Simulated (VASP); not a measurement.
# BiTe (Immm) in VASP: further runs

The runs below take BiTe through single point, with LDA.

Everything below comes from runs of VASP 6.6.1. Logs are shortened: lines on timing, memory, paths and dates and some standing lists are left out, and cuts for length are marked.

**1. The cell of the first run**

It takes space group Immm (No. 71, orthorhombic). The conventional cell has a = 4.529 Å, b = 4.621 Å, c = 6.470 Å, α = 90.00°, β = 90.00°, γ = 90.00°. Within 4.3 Å of Bi (site symmetry mmm) lie 6 Te at 3.23 to 3.24 Å. Te (site symmetry mmm) has 6 Bi at 3.23 to 3.24 Å within 4.3 Å.

**2. Single point, LDA (strain -0.0200 x Voigt [0, 0, 0, 1, 0, 0])**

File INCAR:

```
SYSTEM = BiTe
ALGO = Normal
EDIFF = 1E-6
ENCUT = 520
ISIF = 2
ISMEAR = 1
LASPH = .TRUE.
LCHARG = .FALSE.
LREAL = .FALSE.
LWAVE = .FALSE.
NBANDS = 18
NELM = 100
PREC = Accurate
SIGMA = 0.02
```

File KPOINTS:

```
k-points
0
G
  14 14 14
  0 0 0
```

File POSCAR:

```
BiTe
1.0
    0.0000000000      3.2026500000      3.2026500000
    3.2350000000     -0.0323500000      3.2350000000
    3.2350000000      3.2350000000     -0.0323500000
Bi Te
1 1
Direct
    0.0000000000      0.0000000000      0.0000000000
    0.5000000000      0.5000000000      0.5000000000
```

Potentials or basis: VASP PAW LDA potentials, release 64 (Bi_d, Te).

The run is started by

```sh
> cat potpaw_LDA.64/Bi_d/POTCAR potpaw_LDA.64/Te/POTCAR > POTCAR
> mpirun -np 1 vasp_std > vasp.out
```

OUTCAR:

```text
SYSTEM = BiTe
   EDIFF = 1E-6
   ENCUT = 520
   ISIF = 2
   ISMEAR = 1
   LASPH = .TRUE.
   LREAL = .FALSE.
   NELM = 100
   PREC = Accurate

 ion  position               nearest neighbor table
   1  0.000  0.000  0.000-   2 3.23   2 3.23   2 3.24   2 3.24   2 3.24   2 3.24
   2  0.500  0.500  0.500-   1 3.23   1 3.23   1 3.24   1 3.24   1 3.24   1 3.24

  LATTYP: Found a body centered orthorhombic cell.
 ALAT       =     4.5292310655
 B/A-ratio  =     1.0202020202
 C/A-ratio  =     1.4284985479

  Lattice vectors:

 A1 = (  -3.2350000000,   0.0323500000,  -3.2350000000)
 A2 = (  -3.2350000000,  -0.0323500000,   3.2350000000)
 A3 = (   3.2350000000,   3.2350000000,  -0.0323500000)

Analysis of symmetry for initial positions (statically):
=====================================================================
 Subroutine PRICEL returns:
 Original cell was already a primitive cell.

 Routine SETGRP: Setting up the symmetry group for a
 body centered orthorhombic supercell.

 Subroutine GETGRP returns: Found  8 space group operations
 (whereof  8 operations were pure point group operations)
 out of a pool of  8 trial point group operations.

The static configuration has the point symmetry D_2h.

Analysis of symmetry for dynamics (positions and initial velocities):
=====================================================================
 Subroutine PRICEL returns:
 Original cell was already a primitive cell.

 Routine SETGRP: Setting up the symmetry group for a
 body centered orthorhombic supercell.

 Subroutine GETGRP returns: Found  8 space group operations
 (whereof  8 operations were pure point group operations)
 out of a pool of  8 trial point group operations.

The dynamic configuration has the point symmetry D_2h.

 Subroutine INISYM returns: Found  8 space group operations
 (whereof  8 operations are pure point group operations),
 and found     1 'primitive' translations

----------------------------------------------------------------------------------------

                                     Primitive cell

  volume of cell :      67.7032

  direct lattice vectors                    reciprocal lattice vectors
     0.000000000  3.202650000  3.202650000    -0.154559505  0.156120713  0.156120713
     3.235000000 -0.032350000  3.235000000     0.154559505 -0.153029213  0.153029213
     3.235000000  3.235000000 -0.032350000     0.154559505  0.153029213 -0.153029213

  length of vectors
     4.529231066  4.575095247  4.575095247     0.269510657  0.265940822  0.265940822

  position of ions in fractional coordinates (direct lattice)
     0.000000000  0.000000000  0.000000000
     0.500000000  0.500000000  0.500000000

  ion indices of the primitive-cell ions
   primitive index   ion index
                 1           1
                 2           2

----------------------------------------------------------------------------------------

 KPOINTS: k-points

Automatic generation of k-mesh.
 Grid dimensions read from file:
 generate k-points for:   14   14   14

 Generating k-lattice:

  Cartesian coordinates                     Fractional coordinates (reciprocal lattice)
    -0.011039965  0.011151479  0.011151479     0.071428571 -0.000000000 -0.000000000
     0.011039965 -0.010930658  0.010930658     0.000000000  0.071428571 -0.000000000
     0.011039965  0.010930658 -0.010930658     0.000000000  0.000000000  0.071428571

  Length of vectors
     0.019250761  0.018995773  0.018995773

  Shift w.r.t. Gamma in fractional coordinates (k-lattice)
     0.000000000  0.000000000  0.000000000

 Subroutine IBZKPT returns following result:
 ===========================================

 Found    428 irreducible k-points:

 Following reciprocal coordinates:
            Coordinates               Weight
  0.000000  0.000000  0.000000      1.000000
  0.071429  0.000000  0.000000      4.000000
  0.142857 -0.000000 -0.000000      4.000000
  0.214286  0.000000  0.000000      4.000000
  0.285714 -0.000000 -0.000000      4.000000
  0.357143  0.000000 -0.000000      4.000000
[... 16 lines left out ...]
  0.000000  0.142857  0.000000      4.000000
  0.071429  0.142857  0.000000      8.000000
 [... further k-points ...]
   k-points           NKPTS =    428   k-points in BZ     NKDIM =    428   number of bands    NBANDS=     18
   number of dos      NEDOS =    301   number of ions     NIONS =      2
   total plane-waves  NPLWV =  46656
   dimension x,y,z NGX =    36 NGY =   36 NGZ =   36
   dimension x,y,z NGXF=    72 NGYF=   72 NGZF=   72
   ions per type =               1   1
   NGX,Y,Z   is equivalent  to a cutoff of  13.21, 13.08, 13.08 a.u.
   NGXF,Y,Z  is equivalent  to a cutoff of  26.43, 26.16, 26.16 a.u.
 SYSTEM =  BiTe
   PREC   = accura    normal or accurate (medium, high low for compatibility)
   ISTART =      0    job   : 0-new  1-cont  2-samecut
   ICHARG =      2    charge: 1-file 2-atom 10-const
   ISPIN  =      1    spin polarized calculation?
   LNONCOLLINEAR =      F non collinear calculations
   LSORBIT =      F    spin-orbit coupling
   LASPH  =      T    aspherical Exc in radial PAW
   ENCUT  =  520.0 eV  38.22 Ry    6.18 a.u.   8.42  8.51  8.51*2*pi/ulx,y,z
   NELM   =    100;   NELMIN=  2; NELMDL= -5     # of ELM steps
   EDIFF  = 0.1E-05   stopping-criterion for ELM
   LREAL  =      F    real-space projection
   EDIFFG = 0.1E-04   stopping-criterion for IOM
   NSW    =      0    number of steps for IOM
   IBRION =     -1    ionic relax: 0-MD 1-quasi-New 2-CG
   NFREE  =      0    steps in history (QN), initial steepest desc. (CG)
   ISIF   =      2    stress and relaxation
   ISYM   =      2    0-nonsym 1-usesym 2-fastsym
   POTIM  = 0.5000    time-step for ionic-motion
   TEBEG  =    0.0;   TEEND  =   0.0 temperature during run
   PSTRESS=    0.0 pullay stress
   NELECT =      21.0000    total number of electrons
   NUPDOWN=      -1.0000    fix difference up-down
   EMIN   =  10.00;   EMAX   =-10.00  energy-range for DOS
   EFERMI =   0.00;   METHOD = LEGACY
   ISMEAR =     1;   SIGMA  =   0.02  broadening in eV -4-tet -1-fermi 0-gaus
   EFERMI_NEDOS =   21; number of points for ismear=-14 and -15
   IALGO  =     38    algorithm
   IMIX   =      4    mixing-type and parameters
     AMIX     =   0.40;   BMIX     =  1.00
     AMIX_MAG =   1.60;   BMIX_MAG =  1.00
  volume/ion in A,a.u.               =      33.85       228.44
  Fermi-wavevector in a.u.,A,eV,Ry     =   1.108183  2.094162 16.708899  1.228069
  Thomas-Fermi vector in A             =   2.244707
   LORBIT       =      0    0 simple, 1 ext, 2 COOP (PROOUT), +10 PAW based schemes
   GGA     = CA    functional components
   LHFCALC =     F    Hartree Fock is set to
   AEXX    =    0.0000 exact exchange contribution
   IVDW    =     0    specifies the selected vdW correction
   LEPSILON=     F    determine dielectric tensor
   LRPA    =     F    only Hartree local field effects (RPA)
 non-spin polarized calculation
 Methfessel and Paxton  Order N= 1 SIGMA  =   0.02
  energy-cutoff  :      520.00
  volume of cell :       67.70
 maximum number of plane-waves:      1843
 NGX is ok and might be reduce to    36

 number of electron      21.0000001 magnetization

 Free energy of the ion-electron system (eV)
  ---------------------------------------------------
  ext. energy  EPLUGINS =         0.00000000
  ---------------------------------------------------
  free energy    TOTEN  =        -8.48720928 eV

  energy without entropy =       -8.48720856  energy(sigma->0) =       -8.48720904

 E-fermi :   6.4469     XC(G=0):  -9.6764

 val. band max:        6.4464394795   @ k =   0.4286   0.0714   0.0000
 cond. band min:       6.4565098277   @ k =   0.0000   0.5000   0.0714
 fundamental gap:      0.0100703482
 Fermi energy:         6.4469002804

 k-point     1 :       0.0000    0.0000    0.0000
  band No.  band energies     occupation
      1     -16.6377      2.00000
      2     -16.6373      2.00000
      3     -16.6309      2.00000
      4     -16.6302      2.00000
      5     -16.6299      2.00000
      6      -7.0948      2.00000
[... 10 lines left out ...]
     17      12.4977      0.00000
     18      12.9378      0.00000

 k-point     2 :       0.0714    0.0000    0.0000
  band No.  band energies     occupation
      1     -16.6378      2.00000
      2     -16.6375      2.00000
      3     -16.6306      2.00000
      4     -16.6300      2.00000
      5     -16.6298      2.00000
      6      -7.0488      2.00000
[... 10 lines left out ...]
     17      12.8294      0.00000
     18      13.3523      0.00000

 k-point     3 :       0.1429   -0.0000   -0.0000
  band No.  band energies     occupation
      1     -16.6383      2.00000
      2     -16.6381      2.00000
      3     -16.6298      2.00000
      4     -16.6297      2.00000
      5     -16.6289      2.00000
      6      -6.9114      2.00000
[... 10 lines left out ...]
     17      13.6482      0.00000
     18      14.1095      0.00000

 k-point     4 :       0.2143    0.0000    0.0000
  band No.  band energies     occupation
      1     -16.6390      2.00000
      2     -16.6390      2.00000
      3     -16.6293      2.00000
      4     -16.6284      2.00000
      5     -16.6275      2.00000
      6      -6.6847      2.00000
[... 375 lines left out ...]
      4     -16.6298      2.00000
      5     -16.6291      2.00000
      6      -6.9737      2.00000
[... 10 lines left out ...]
     17      12.9546      0.00000
     18      13.8087      0.00000

 k-point    23 :       0.0000    0.1429    0.0000
  band No.  band energies     occupation
      1     -16.6384      2.00000
      2     -16.6379      2.00000
      3     -16.6304      2.00000
      4     -16.6294      2.00000
      5     -16.6289      2.00000
      6      -6.9149      2.00000
[... 10 lines left out ...]
     17      13.6112      0.00000
     18      14.0767      0.00000

 k-point    24 :       0.0714    0.1429    0.0000
  band No.  band energies     occupation
      1     -16.6388      2.00000
      2     -16.6373      2.00000
      3     -16.6308      2.00000
      4     -16.6291      2.00000
      5     -16.6290      2.00000
      6      -6.9302      2.00000
[... 10 lines left out ...]
     17      13.0916      0.00000
     18      13.4873      0.00000

 [... further k-points ...]

------------------------ aborting loop because EDIFF is reached ----------------------------------------

  FORCE on cell =-STRESS in cart. coord.  units (eV):
  Direction    XX          YY          ZZ          XY          YZ          ZX
  --------------------------------------------------------------------------------------
  -------------------------------------------------------------------------------------
  Total       -1.1798901     -1.1767580     -1.1767580      0.0000000     -0.0005815      0.0000000
  in kB      -27.9217567    -27.8476364    -27.8476364      0.0000000     -0.0137602      0.0000000
  external PRESSURE =     -27.8723432 kB  Pullay stress =       0.0000000 kB

 VOLUME and BASIS-vectors are now :
 -----------------------------------------------------------------------------
  energy-cutoff  :      520.00
  volume of cell :       67.70
      direct lattice vectors                 reciprocal lattice vectors
     0.000000000  3.202650000  3.202650000    -0.154559505  0.156120713  0.156120713
     3.235000000 -0.032350000  3.235000000     0.154559505 -0.153029213  0.153029213
     3.235000000  3.235000000 -0.032350000     0.154559505  0.153029213 -0.153029213

 POSITION                                       TOTAL-FORCE (eV/Angst)
 -----------------------------------------------------------------------------------
      0.00000      0.00000      0.00000        -0.000000      0.000000     -0.000000
      3.23500      3.20265      3.20265         0.000000      0.000000      0.000000
 -----------------------------------------------------------------------------------
    total drift:                               -0.000000      0.000000      0.000000

  FREE ENERGIE OF THE ION-ELECTRON SYSTEM (eV)
  ---------------------------------------------------
  free  energy   TOTEN  =        -8.4872092795 eV

  energy  without entropy=       -8.4872085596  energy(sigma->0) =       -8.48720904
```

It took 4 min on 1 thread of AMD EPYC 9R45 (Zen 5), shared host; peak memory 0.56 GiB.

What came out:

```
Free energy            : -8.4872 eV
Pressure               : -2.8 GPa
Band gap on the k mesh : zero (an odd number of electrons rules out a gap without spin polarisation)
```

Caveat: the cell differs from its parent crystal (strain -0.0200 x Voigt [0, 0, 0, 1, 0, 0]); spin-orbit coupling is left out, which moves the levels of the heavy elements; an odd number of electrons without spin polarisation forces a metal; a magnetic or distorted state may lie lower.

**3. Single point, LDA (strain +0.0150 x Voigt [0, 0, 0, 1, 0, 0])**

File INCAR:

```
SYSTEM = BiTe
  ALGO = Normal
  EDIFF = 1E-6
  ENCUT = 520
  GGA = CA
  ISIF = 2
  ISMEAR = 1
  LASPH = .True.
  LCHARG = .False.
  LREAL = .False.
  LWAVE = .False.
  NBANDS = 18
  NELM = 100
  PREC = Accurate
  SIGMA = 0.02
```

File KPOINTS:

```
k-points
0
Gamma
  14 14 14
  0 0 0
```

File POSCAR:

```
BiTe
1.0
    0.0000000000      3.2592625000      3.2592625000
    3.2350000000      0.0242625000      3.2350000000
    3.2350000000      3.2350000000      0.0242625000
Bi Te
1 1
Direct
    0.0000000000      0.0000000000      0.0000000000
    0.5000000000      0.5000000000      0.5000000000
```

Potentials or basis: VASP PAW LDA potentials, release 64 (Bi_d, Te).

The run is started by

```sh
> cat potpaw_LDA.64/Bi_d/POTCAR potpaw_LDA.64/Te/POTCAR > POTCAR
> mpirun -np 1 vasp_std > vasp.out
```

Run time: 3.8 min. Hardware: 1 thread of AMD EPYC 9R45 (Zen 5), shared host; peak memory 0.56 GiB.

Results (log left out):

- Free energy: -8.4872 eV
- Pressure: -2.8 GPa
- Band gap on the k mesh: zero (an odd number of electrons rules out a gap without spin polarisation)

Levels at points of the mesh, in eV from the Fermi level:
| k point | band 7 | band 8 | band 9 | band 10 | band 11 | band 12 | band 13 | band 14 |
| --- | --- | --- | --- | --- | --- | --- | --- | --- |
| (0.00, 0.00, 0.00) | -8.18 | -2.60 | -2.54 | -2.47 | 2.08 | 2.11 | 2.14 | 4.58 |
| (0.50, 0.00, 0.00) | -11.29 | -1.90 | -1.86 | -1.57 | -0.85 | -0.63 | -0.60 | 7.23 |
| (0.00, 0.50, 0.00) | -11.26 | -1.94 | -1.91 | -1.62 | -0.92 | -0.70 | -0.65 | 7.28 |
| (0.50, 0.50, 0.00) | -9.99 | -5.66 | -4.01 | -4.01 | 2.22 | 3.53 | 3.54 | 4.89 |
| (0.00, 0.50, 0.50) | -9.99 | -5.66 | -4.08 | -3.93 | 2.23 | 3.51 | 3.57 | 4.89 |

Caveat: the cell differs from its parent crystal (strain +0.0150 x Voigt [0, 0, 0, 1, 0, 0]); spin-orbit coupling is left out, which moves the levels of the heavy elements; an odd number of electrons without spin polarisation forces a metal; a magnetic or distorted state may lie lower.

(Part 1 of 2 ends here.)
